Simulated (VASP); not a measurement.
# ZnCd2SeS2 (P6/mmm) in VASP: notebook

The runs below take ZnCd2SeS2 through single point, with PBE.

Everything below comes from runs of VASP 6.6.1. Logs are shortened: lines on timing, memory, paths and dates and some standing lists are left out, and cuts for length are marked.

**1. The cell of the first run**

It takes space group P6/mmm (No. 191, hexagonal). Conventional cell: a = 5.311 Å, b = 5.311 Å, c = 4.970 Å, α = 90.00°, β = 90.00°, γ = 120.00°. Zn (site symmetry 6/mmm) has 2 Se at 2.48 Å and 6 Cd at 3.07 Å within 3.3 Å. Cd (site symmetry -6m2) has 2 S at 2.48 Å and 3 Cd at 3.07 Å and 3 Zn at 3.07 Å within 3.3 Å. Within 3.3 Å of Se (site symmetry 6/mmm) lie 2 Zn at 2.48 Å and 6 S at 3.07 Å. S (site symmetry -6m2) has 2 Cd at 2.48 Å and 3 S at 3.07 Å and 3 Se at 3.07 Å within 3.3 Å.

The cell was generated, and may not be a known phase.

**2. Single point, PBE**

Input file INCAR:

```
PREC = Accurate ; ENCUT = 500
EDIFF = 1E-6 ; ISMEAR = 0
SIGMA = 0.15 ; LREAL = False
LASPH = True ; NELM = 120
ALGO = Normal ; ISIF = 2
LWAVE = False ; LCHARG = False
GGA = PE ; NBANDS = 36
GGA_COMPAT = False
```

Input file KPOINTS:

```
regular mesh
0
Gamma
  3 3 2
```

Input file POSCAR:

```
ZnCd2SeS2
1.0
    5.3114420549      0.0000000034      0.0000000000
   -2.6557210305      4.5998437486      0.0000000000
    0.0000000000      0.0000000000      4.9698460851
Zn Cd Se S
1 2 1 2
Direct
    0.0000000000      0.0000000000      0.0000000000
    0.3333333333      0.6666666667      0.0000000000
    0.6666666667      0.3333333333      0.0000000000
    0.0000000000      0.0000000000      0.5000000000
    0.3333333333      0.6666666667      0.5000000000
    0.6666666667      0.3333333333      0.5000000000
```

Potentials or basis: VASP PAW PBE potentials, release 64 (Zn, Cd, Se, S).

Launch:

```sh
$ cat potpaw_PBE.64/Zn/POTCAR potpaw_PBE.64/Cd/POTCAR potpaw_PBE.64/Se/POTCAR potpaw_PBE.64/S/POTCAR > POTCAR
$ mpirun -np 1 vasp_std > vasp.out
```

OUTCAR:

```text
PREC = Accurate
   ENCUT = 500
   EDIFF = 1E-6
   ISMEAR = 0
   LREAL = False
   LASPH = True
   NELM = 120
   ISIF = 2
   GGA = PE

 ion  position               nearest neighbor table
   1  0.000  0.000  0.000-   4 2.48   4 2.48   2 3.07   3 3.07   3 3.07   2 3.07   3 3.07   2 3.07

   2  0.333  0.667  0.000-   5 2.48   5 2.48   3 3.07   3 3.07   1 3.07   1 3.07   1 3.07   3 3.07

   3  0.667  0.333  0.000-   6 2.48   6 2.48   2 3.07   2 3.07   1 3.07   1 3.07   1 3.07   2 3.07

   4  0.000  0.000  0.500-   1 2.48   1 2.48
   5  0.333  0.667  0.500-   2 2.48   2 2.48
   6  0.667  0.333  0.500-   3 2.48   3 2.48

  LATTYP: Found a hexagonal cell.
 ALAT       =     5.3114420549
 C/A-ratio  =     0.9356867747

  Lattice vectors:

 A1 = (   5.3114420549,   0.0000000034,   0.0000000000)
 A2 = (  -2.6557210305,   4.5998437486,   0.0000000000)
 A3 = (   0.0000000000,   0.0000000000,   4.9698460851)

Analysis of symmetry for initial positions (statically):
=====================================================================
 Subroutine PRICEL returns:
 Original cell was already a primitive cell.

 Routine SETGRP: Setting up the symmetry group for a
 hexagonal supercell.

 Subroutine GETGRP returns: Found 24 space group operations
 (whereof 24 operations were pure point group operations)
 out of a pool of 24 trial point group operations.

The static configuration has the point symmetry D_6h.

Analysis of symmetry for dynamics (positions and initial velocities):
=====================================================================
 Subroutine PRICEL returns:
 Original cell was already a primitive cell.

 Routine SETGRP: Setting up the symmetry group for a
 hexagonal supercell.

 Subroutine GETGRP returns: Found 24 space group operations
 (whereof 24 operations were pure point group operations)
 out of a pool of 24 trial point group operations.

The dynamic configuration has the point symmetry D_6h.

 Subroutine INISYM returns: Found 24 space group operations
 (whereof 24 operations are pure point group operations),
 and found     1 'primitive' translations

----------------------------------------------------------------------------------------

                                     Primitive cell

  volume of cell :     121.4223

  direct lattice vectors                    reciprocal lattice vectors
     5.311442055  0.000000003  0.000000000     0.188272787  0.108699345  0.000000000
    -2.655721031  4.599843749  0.000000000    -0.000000000  0.217398689  0.000000000
     0.000000000  0.000000000  4.969846085     0.000000000  0.000000000  0.201213475

  length of vectors
     5.311442055  5.311442055  4.969846085     0.217398689  0.217398689  0.201213475

  position of ions in fractional coordinates (direct lattice)
     0.000000000  0.000000000  0.000000000
     0.333333333  0.666666667  0.000000000
     0.666666667  0.333333333  0.000000000
     0.000000000  0.000000000  0.500000000
     0.333333333  0.666666667  0.500000000
     0.666666667  0.333333333  0.500000000

  ion indices of the primitive-cell ions
   primitive index   ion index
                 1           1
                 2           2
                 3           3
                 4           4
                 5           5
                 6           6

----------------------------------------------------------------------------------------

 KPOINTS: regular mesh

Automatic generation of k-mesh.
 Grid dimensions read from file:
 generate k-points for:    3    3    2

 Generating k-lattice:

  Cartesian coordinates                     Fractional coordinates (reciprocal lattice)
     0.062757596  0.036233115  0.000000000     0.333333333  0.000000000  0.000000000
    -0.000000000  0.072466230  0.000000000    -0.000000000  0.333333333  0.000000000
     0.000000000  0.000000000  0.100606737     0.000000000  0.000000000  0.500000000

  Length of vectors
     0.072466230  0.072466230  0.100606737

  Shift w.r.t. Gamma in fractional coordinates (k-lattice)
     0.000000000  0.000000000  0.000000000

 Subroutine IBZKPT returns following result:
 ===========================================

 Found      6 irreducible k-points:

 Following reciprocal coordinates:
            Coordinates               Weight
  0.000000  0.000000  0.000000      1.000000
  0.333333 -0.000000  0.000000      6.000000
  0.333333  0.333333  0.000000      2.000000
  0.000000  0.000000  0.500000      1.000000
  0.333333 -0.000000  0.500000      6.000000
  0.333333  0.333333  0.500000      2.000000
   k-points           NKPTS =      6   k-points in BZ     NKDIM =      6   number of bands    NBANDS=     36
   number of dos      NEDOS =    301   number of ions     NIONS =      6
   total plane-waves  NPLWV =  57600
   dimension x,y,z NGX =    40 NGY =   40 NGZ =   36
   dimension x,y,z NGXF=    80 NGYF=   80 NGZF=   72
   ions per type =               1   2   1   2
   NGX,Y,Z   is equivalent  to a cutoff of  12.52, 12.52, 12.04 a.u.
   NGXF,Y,Z  is equivalent  to a cutoff of  25.04, 25.04, 24.08 a.u.
 SYSTEM =  unknown system
   PREC   = accura    normal or accurate (medium, high low for compatibility)
   ISTART =      0    job   : 0-new  1-cont  2-samecut
   ICHARG =      2    charge: 1-file 2-atom 10-const
   ISPIN  =      1    spin polarized calculation?
   LNONCOLLINEAR =      F non collinear calculations
   LSORBIT =      F    spin-orbit coupling
   LASPH  =      T    aspherical Exc in radial PAW
   ENCUT  =  500.0 eV  36.75 Ry    6.06 a.u.   9.68  9.68  9.06*2*pi/ulx,y,z
   NELM   =    120;   NELMIN=  2; NELMDL= -5     # of ELM steps
   EDIFF  = 0.1E-05   stopping-criterion for ELM
   LREAL  =      F    real-space projection
   EDIFFG = 0.1E-04   stopping-criterion for IOM
   NSW    =      0    number of steps for IOM
   IBRION =     -1    ionic relax: 0-MD 1-quasi-New 2-CG
   NFREE  =      0    steps in history (QN), initial steepest desc. (CG)
   ISIF   =      2    stress and relaxation
   ISYM   =      2    0-nonsym 1-usesym 2-fastsym
   POTIM  = 0.5000    time-step for ionic-motion
   TEBEG  =    0.0;   TEEND  =   0.0 temperature during run
   PSTRESS=    0.0 pullay stress
   NELECT =      54.0000    total number of electrons
   NUPDOWN=      -1.0000    fix difference up-down
   EMIN   =  10.00;   EMAX   =-10.00  energy-range for DOS
   EFERMI =   0.00;   METHOD = LEGACY
   ISMEAR =     0;   SIGMA  =   0.15  broadening in eV -4-tet -1-fermi 0-gaus
   EFERMI_NEDOS =   21; number of points for ismear=-14 and -15
   IALGO  =     38    algorithm
   IMIX   =      4    mixing-type and parameters
     AMIX     =   0.40;   BMIX     =  1.00
     AMIX_MAG =   1.60;   BMIX_MAG =  1.00
  volume/ion in A,a.u.               =      20.24       136.57
  Fermi-wavevector in a.u.,A,eV,Ry     =   1.249606  2.361414 21.245719  1.561516
  Thomas-Fermi vector in A             =   2.383639
   LORBIT       =      0    0 simple, 1 ext, 2 COOP (PROOUT), +10 PAW based schemes
   GGA     = PE    functional components
   LHFCALC =     F    Hartree Fock is set to
   AEXX    =    0.0000 exact exchange contribution
   IVDW    =     0    specifies the selected vdW correction
   LEPSILON=     F    determine dielectric tensor
   LRPA    =     F    only Hartree local field effects (RPA)
 non-spin polarized calculation
 Gauss-broadening in eV      SIGMA  =   0.15
  energy-cutoff  :      500.00
  volume of cell :      121.42
 maximum number of plane-waves:      3114
 NGX is ok and might be reduce to    40

 number of electron      53.9999977 magnetization

 Free energy of the ion-electron system (eV)
  ---------------------------------------------------
  ext. energy  EPLUGINS =         0.00000000
  ---------------------------------------------------
  free energy    TOTEN  =       -13.31089819 eV

  energy without entropy =      -13.29436468  energy(sigma->0) =      -13.30263144

 E-fermi :   4.0424     XC(G=0): -10.4849

 val. band max:        3.8346833960   @ k =   0.3333   0.3333   0.0000
 cond. band min:       4.0712481336   @ k =   0.3333   0.3333   0.5000
 fundamental gap:      0.2365647375
 Fermi energy:         4.0423966045

 k-point     1 :       0.0000    0.0000    0.0000
  band No.  band energies     occupation
      1     -10.7689      2.00000
      2      -8.5476      2.00000
      3      -8.5411      2.00000
      4      -5.3547      2.00000
      5      -5.3203      2.00000
      6      -5.3203      2.00000
[... 28 lines left out ...]
     35      10.5113      0.00000
     36      10.5113      0.00000

 k-point     2 :       0.3333   -0.0000    0.0000
  band No.  band energies     occupation
      1     -10.2753      2.00000
      2      -9.1195      2.00000
      3      -8.7648      2.00000
      4      -5.5614      2.00000
      5      -5.4952      2.00000
      6      -5.3404      2.00000
[... 28 lines left out ...]
     35      10.3406      0.00000
     36      11.5007      0.00000

 k-point     3 :       0.3333    0.3333    0.0000
  band No.  band energies     occupation
      1      -9.6275      2.00000
      2      -9.3571      2.00000
      3      -9.3571      2.00000
      4      -5.6739      2.00000
      5      -5.4250      2.00000
      6      -5.4250      2.00000
[... 28 lines left out ...]
     35      10.2235      0.00000
     36      10.8587      0.00000

 k-point     4 :       0.0000    0.0000    0.5000
  band No.  band energies     occupation
      1     -10.4588      2.00000
      2      -8.1119      2.00000
      3      -7.8856      2.00000
      4      -5.9489      2.00000
      5      -5.6284      2.00000
      6      -5.3815      2.00000
[... 28 lines left out ...]
     35      10.2709      0.00000
     36      11.5387      0.00000

 k-point     5 :       0.3333   -0.0000    0.5000
  band No.  band energies     occupation
      1      -9.9671      2.00000
      2      -8.6976      2.00000
      3      -8.2190      2.00000
      4      -5.8811      2.00000
      5      -5.7256      2.00000
      6      -5.5017      2.00000
[... 28 lines left out ...]
     35      10.1528      0.00000
     36      10.9598      0.00000

 k-point     6 :       0.3333    0.3333    0.5000
  band No.  band energies     occupation
      1      -9.4045      2.00000
      2      -8.8706      2.00000
      3      -8.8706      2.00000
      4      -5.8046      2.00000
      5      -5.8046      2.00000
      6      -5.7021      2.00000
[... 28 lines left out ...]
     35       9.6683      0.00000
     36       9.6683      0.00000

------------------------ aborting loop because EDIFF is reached ----------------------------------------

  FORCE on cell =-STRESS in cart. coord.  units (eV):
  Direction    XX          YY          ZZ          XY          YZ          ZX
  --------------------------------------------------------------------------------------
  -------------------------------------------------------------------------------------
  Total        0.5456094      0.5456094      0.5309862     -0.0000000      0.0000000      0.0000000
  in kB        7.1993609      7.1993609      7.0064072     -0.0000000      0.0000000      0.0000000
  external PRESSURE =       7.1350430 kB  Pullay stress =       0.0000000 kB

 VOLUME and BASIS-vectors are now :
 -----------------------------------------------------------------------------
  energy-cutoff  :      500.00
  volume of cell :      121.42
      direct lattice vectors                 reciprocal lattice vectors
     5.311442055  0.000000003  0.000000000     0.188272787  0.108699345  0.000000000
    -2.655721031  4.599843749  0.000000000    -0.000000000  0.217398689  0.000000000
     0.000000000  0.000000000  4.969846085     0.000000000  0.000000000  0.201213475

 POSITION                                       TOTAL-FORCE (eV/Angst)
 -----------------------------------------------------------------------------------
      0.00000      0.00000      0.00000        -0.000000      0.000000      0.000000
     -0.00000      3.06656      0.00000         0.000000     -0.000000      0.000000
      2.65572      1.53328      0.00000        -0.000000      0.000000      0.000000
      0.00000      0.00000      2.48492        -0.000000      0.000000      0.000000
     -0.00000      3.06656      2.48492        -0.000000     -0.000000      0.000000
      2.65572      1.53328      2.48492         0.000000      0.000000     -0.000000
 -----------------------------------------------------------------------------------
    total drift:                                0.000000     -0.000000     -0.000000

  FREE ENERGIE OF THE ION-ELECTRON SYSTEM (eV)
  ---------------------------------------------------
  free  energy   TOTEN  =       -13.3108981947 eV

  energy  without entropy=      -13.2943646848  energy(sigma->0) =      -13.30263144
```

It took 56 s on 1 thread of AMD EPYC 7R13, shared host; peak memory 0.24 GiB.

Results:

```yaml
Free_energy: -13.3109 eV
Pressure: 0.7 GPa
Band_gap_on_the_k_mesh: zero (bands 27 and 28 overlap by 2.12 eV)
```

Caveat: the k points lie up to 0.63 Å⁻¹ apart, too coarse for converged energies and pressures of a metal.

**3. Single point, PBE**

This run uses another cell than the first one, of 20.45 Å³/atom.

Input file INCAR:

```
SYSTEM = ZnCd2SeS2
PREC = Accurate ; ENCUT = 500
EDIFF = 1E-6 ; ISMEAR = 0
SIGMA = 0.15 ; LREAL = .False.
LASPH = .True. ; NELM = 120
ALGO = Normal ; ISIF = 2
LWAVE = .False. ; LCHARG = .False.
GGA = PE ; NBANDS = 36
GGA_COMPAT = .False.
```

Input file KPOINTS:

```
Automatic mesh
0
Gamma
  3 3 2
  0 0 0
```

Input file POSCAR:

```
ZnCd2SeS2
1.0
    5.2387848195      0.0000000000      0.0000000000
   -2.6193924098      4.5369207387      0.0000000000
    0.0000000000      0.0000000000      5.1626045445
Zn Cd Se S
1 2 1 2
Direct
    0.0000000000      0.0000000000      0.0000000000
    0.3333333333      0.6666666667      0.5000000000
    0.6666666667      0.3333333333      0.5000000000
    0.0000000000      0.0000000000      0.5000000000
    0.3333333333      0.6666666667      0.0000000000
    0.6666666667      0.3333333333      0.0000000000
```

Potentials or basis: VASP PAW PBE potentials, release 64 (Zn, Cd, Se, S).

Launch:

```sh
$ cat potpaw_PBE.64/Zn/POTCAR potpaw_PBE.64/Cd/POTCAR potpaw_PBE.64/Se/POTCAR potpaw_PBE.64/S/POTCAR > POTCAR
$ mpirun -np 1 vasp_std > vasp.out
```

It took 71 s on 1 thread of AMD EPYC 7R13, shared host; peak memory 0.25 GiB.

Results (log left out):

| Property | Result |
| --- | --- |
| Free energy | -14.9761 eV |
| Pressure | 0.7 GPa |
| Band gap on the k mesh | zero (bands 27 and 28 overlap by 1.34 eV) |

Levels at points of the mesh, in eV from the Fermi level:
| k point | band 22 | band 23 | band 24 | band 25 | band 26 | band 27 | band 28 | band 29 | band 30 | band 31 |
| --- | --- | --- | --- | --- | --- | --- | --- | --- | --- | --- |
| (0.00, 0.00, 0.00) | -2.96 | -2.96 | -2.79 | -2.39 | -2.29 | -0.60 | -0.56 | -0.56 | 2.56 | 2.56 |
| (0.00, 0.00, 0.50) | -2.82 | -2.34 | -2.34 | -2.24 | -1.29 | -1.29 | 1.26 | 1.26 | 1.91 | 2.88 |

Caveat: the k points lie up to 0.61 Å⁻¹ apart, too coarse for converged energies and pressures of a metal.

**4. Single point, PBE**

This run uses another cell than the first one, of 20.57 Å³/atom.

Input file INCAR:

```
ALGO = Normal
EDIFF = 1E-6
ENCUT = 500
GGA = PE
GGA_COMPAT = F
ISIF = 2
ISMEAR = 0
LASPH = T
LCHARG = F
LREAL = F
LWAVE = F
NBANDS = 36
NELM = 120
PREC = Accurate
SIGMA = 0.15
```

Input file KPOINTS:

```
k-points
0
Gamma
  3 3 2
```

Input file POSCAR:

```
ZnCd2SeS2
1.0
    5.2651441284      0.0000000000      0.0000000000
   -2.6325720642      4.5597485698      0.0000000000
    0.0000000000      0.0000000000      5.1412254042
Zn Cd Se S
1 2 1 2
Direct
    0.0000000000      0.0000000000      0.5000000000
    0.3333333333      0.6666666667      0.0000000000
    0.6666666667      0.3333333333      0.0000000000
    0.0000000000      0.0000000000      0.0000000000
    0.3333333333      0.6666666667      0.5000000000
    0.6666666667      0.3333333333      0.5000000000
```

Launch:

```sh
$ cat potpaw_PBE.64/Zn/POTCAR potpaw_PBE.64/Cd/POTCAR potpaw_PBE.64/Se/POTCAR potpaw_PBE.64/S/POTCAR > POTCAR
$ mpirun -np 1 vasp_std > vasp.out
```

Run time: 70 s. Hardware: 1 thread of AMD EPYC 7R13, shared host; peak memory 0.25 GiB.

The run converged. Its results:

```
Free energy            : -14.9770 eV
Pressure               : 0.5 GPa
Band gap on the k mesh : zero (bands 27 and 28 overlap by 1.27 eV)
```

Stress tensor (GPa, compression positive):
```
0.20 0.00 0.00
0.00 0.20 0.00
0.00 0.00 1.11
```

Levels at points of the mesh, in eV from the Fermi level:
```csv
k point,band 22,band 23,band 24,band 25,band 26,band 27,band 28,band 29,band 30,band 31
"(0.00, 0.00, 0.00)",-2.93,-2.93,-2.71,-2.39,-2.31,-0.58,-0.51,-0.51,2.63,2.63
"(0.00, 0.00, 0.50)",-2.77,-2.29,-2.29,-2.25,-1.26,-1.26,1.30,1.30,2.04,3.00
```

Caveat: the k points lie up to 0.61 Å⁻¹ apart, too coarse for converged energies and pressures of a metal.

**5. Summary**

| cell | gap on the mesh (eV) | pressure (GPa) |
| --- | --- | --- |
| a = 5.311, b = 5.311, c = 4.970 Å, angles 90.0, 90.0, 120.0°, 6 atoms, atomic positions A | none | 0.7 |
| a = 5.239, b = 5.239, c = 5.163 Å, angles 90.0, 90.0, 120.0°, 6 atoms, atomic positions B | none | 0.7 |
| a = 5.265, b = 5.265, c = 5.141 Å, angles 90.0, 90.0, 120.0°, 6 atoms, atomic positions B | none | 0.5 |

Alike in all rows: task single point; level PBE; potentials or basis VASP PAW PBE potentials, release 64 (Zn, Cd, Se, S); no spin polarisation; k mesh 3 × 3 × 2; cutoff (eV) 500; smearing gaussian 0.15 eV.

Caveats: all runs use coarse meshes.

Absolute energies hang on the potentials; compare differences alone.

The gap in the log of VASP goes by the Fermi energy; the results here count the filled bands.